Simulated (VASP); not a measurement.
A run of VASP 6.6.1:

The input INCAR:

```
SYSTEM = Si14GeC16
PREC = Accurate
ENCUT = 520
EDIFF = 1E-6
ISMEAR = -1
SIGMA = 0.01
LREAL = Auto
LASPH = .True.
NELM = 120
ALGO = Normal
ISIF = 2
LWAVE = .False.
LCHARG = .False.
GGA = PE
NBANDS = 88
NELECT = 136.0
GGA_COMPAT = .False.
```

File KPOINTS:

```
Automatic mesh
0
Gamma
  1 1 1
  0.25 0.25 0.25
```

The input POSCAR:

```
Si14GeC16
1.0
    6.1879230300      0.0000000600      0.0000000000
   -3.0939615600      5.3588985100      0.0000000000
    0.0000000000      0.0000000000     10.1287833600
Si Ge C
14 1 16
Direct
    0.3360656777      0.1666670825      0.9383640327
    0.0010472760      0.0087704591      0.1898815417
    0.3334198594      0.6644734871      0.9373611482
    0.1785357730      0.8450077905      0.4320246415
    0.0002685027      0.5048028051      0.6853935713
    0.0003859323      0.4965669708      0.1912151668
    0.8376098690      0.1689453435      0.9373649986
    0.6553149701      0.3332509390      0.4365036592
    0.5038869339      0.0002703857      0.6857247068
    0.5007734439     -0.0002664783      0.1877348870
    0.8323904775      0.6652413632      0.9387152101
    0.6677939827      0.8210366275      0.4384999503
    0.5002092489      0.4967677527      0.6821462909
    0.4851836978      0.4938475633      0.1912174376
    0.0070601283      0.0002823341      0.6820912991
    0.3483195896      0.1710330915      0.7531755522
    0.1576475884      0.3330290707      0.2424573527
    0.0015293370     -0.0167512036      0.4945688758
   -0.0001758901     -0.0015835344     -0.0006449936
    0.3353978181      0.6654287207      0.7494064914
    0.1669002253      0.8367465780      0.2460808876
   -0.0196500367      0.5306394581      0.5027596918
   -0.0005028363      0.5024398195      0.0006781663
    0.8351342720      0.1722062749      0.7498988506
    0.6616137793      0.3339434320      0.2488007602
    0.5082242035     -0.0002345688      0.5003019435
    0.5025491119      0.0000210808      0.0004421064
    0.8269030579      0.6565390152      0.7558874277
    0.6626752777      0.8312012164      0.2487902950
    0.5035097298      0.4965690178      0.5044603896
    0.5003157455      0.4998557008      0.0016121383
```

Potentials or basis: VASP PAW PBE potentials, release 64 (Si, Ge_d, C).

Run with:

```bash
$ cat potpaw_PBE.64/Si/POTCAR potpaw_PBE.64/Ge_d/POTCAR potpaw_PBE.64/C/POTCAR > POTCAR
$ mpirun -np 1 vasp_std > vasp.out
```

Hardware: 1 thread of Intel(R) Xeon(R) Platinum 8375C CPU @ 2.90GHz (Ice Lake) (shared host).

**Question.** How long does it take, and how much memory?

**Answer.** Run time: 5.4 min on 1 thread of Intel(R) Xeon(R) Platinum 8375C CPU @ 2.90GHz (Ice Lake), with other jobs on the host, peak memory 0.47 GiB. Counts: scf iterations 18, k points 6.
